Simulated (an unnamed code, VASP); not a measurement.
## One calculation of LiNbO3, two programs

INCAR

```
SYSTEM = LiNbO3
PREC = Accurate
ENCUT = 520
EDIFF = 1E-6
ISMEAR = 0
SIGMA = 0.05
LREAL = .False.
LASPH = .True.
NELM = 80
ALGO = Normal
ISIF = 2
LWAVE = .False.
LCHARG = .False.
GGA = PE
NBANDS = 45
```

KPOINTS

```
Automatic mesh
0
Gamma
  6 6 6
  0 0 0
```

File POSCAR:

```
LiNbO3
1.0
    2.6624215741      1.5371498125      4.7932733019
   -2.6624215741      1.5371498125      4.7932733019
    0.0000000000     -3.0742996250      4.7932733019
Li Nb O
2 2 6
Direct
    0.2815913687      0.2815913687      0.2815913687
    0.7815913687      0.7815913687      0.7815913687
    0.0004900497      0.0004900497      0.0004900497
    0.5004900497      0.5004900497      0.5004900497
    0.1104619503      0.3580262714      0.7211003599
    0.7211003599      0.1104619503      0.3580262714
    0.3580262714      0.7211003599      0.1104619503
    0.2211003599      0.8580262714      0.6104619503
    0.8580262714      0.6104619503      0.2211003599
    0.6104619503      0.2211003599      0.8580262714
```

Input for the unnamed code:

```yaml
crystal:
  lattice:
    - [2.6624215741, 1.5371498125, 4.7932733019]
    - [-2.6624215741, 1.5371498125, 4.7932733019]
    - [0.0, -3.074299625, 4.7932733019]
  atoms:
    - { symbol: Li, position: [0.2815913687, 0.2815913687, 0.2815913687] }
    - { symbol: Li, position: [0.7815913687, 0.7815913687, 0.7815913687] }
    - { symbol: Nb, position: [0.0004900497, 0.0004900497, 0.0004900497] }
    - { symbol: Nb, position: [0.5004900497, 0.5004900497, 0.5004900497] }
    - { symbol: O, position: [0.1104619503, 0.3580262714, 0.7211003599] }
    - { symbol: O, position: [0.7211003599, 0.1104619503, 0.3580262714] }
    - { symbol: O, position: [0.3580262714, 0.7211003599, 0.1104619503] }
    - { symbol: O, position: [0.2211003599, 0.8580262714, 0.6104619503] }
    - { symbol: O, position: [0.8580262714, 0.6104619503, 0.2211003599] }
    - { symbol: O, position: [0.6104619503, 0.2211003599, 0.8580262714] }
basis:
  ecutwfc: 520.0
kpoints:
  mp_grid: { grid: [6, 6, 6] }
hamiltonian:
  xc: pbe
  pseudopotentials: { kind: paw, paw: { folder: soft_1 } }
scf:
  occupations: { method: gaussian, width: 0.05 }
output:
  forces: true
  stress: true
  eigenvalues: true
```

Alike in both runs: task single point; functional PBE; k mesh 6 × 6 × 6; occupations gaussian, width 0.05 eV; no spin polarisation.

|  | VASP | unnamed code |
| --- | --- | --- |
| version | VASP 6.6.1 | unnamed code |
| potentials or method | VASP PAW PBE potentials, release 64 (Li_sv, Nb_sv, O) | scalar-relativistic, plane waves, PAW |
| plane-wave cutoff (eV) | 520 | 520 |
| valence electrons in the cell | 68 | 68 |

```csv
,VASP,unnamed code,unnamed code less VASP
gap on the k mesh at the Fermi level (eV),3.21,3.22,+0.013
least direct gap on the mesh (eV),3.23,3.24,+0.011
rms of the force components (eV/Å),0.451,0.454,+0.0030
```

Atom by atom the forces differ by 0.008 eV/Å (rms over components).

Noted on VASP's run: the cutoff is under 1.25 times that of the potentials, so the pressure is a little rough.

Cost of the runs:

- unnamed code: 5.7 s of wall time on 4 threads of an Arm Neoverse V1, started by `dft run input.yaml --threads 4 --pin off --max-ram 8192MiB --backend cpu --events-out ev --progress --plain --runs-dir out`.

Each run was timed once on a host shared with other jobs, which can slow it. A time includes anything else that the run computed. The unnamed code was a development build. These times show the scale of the cost.
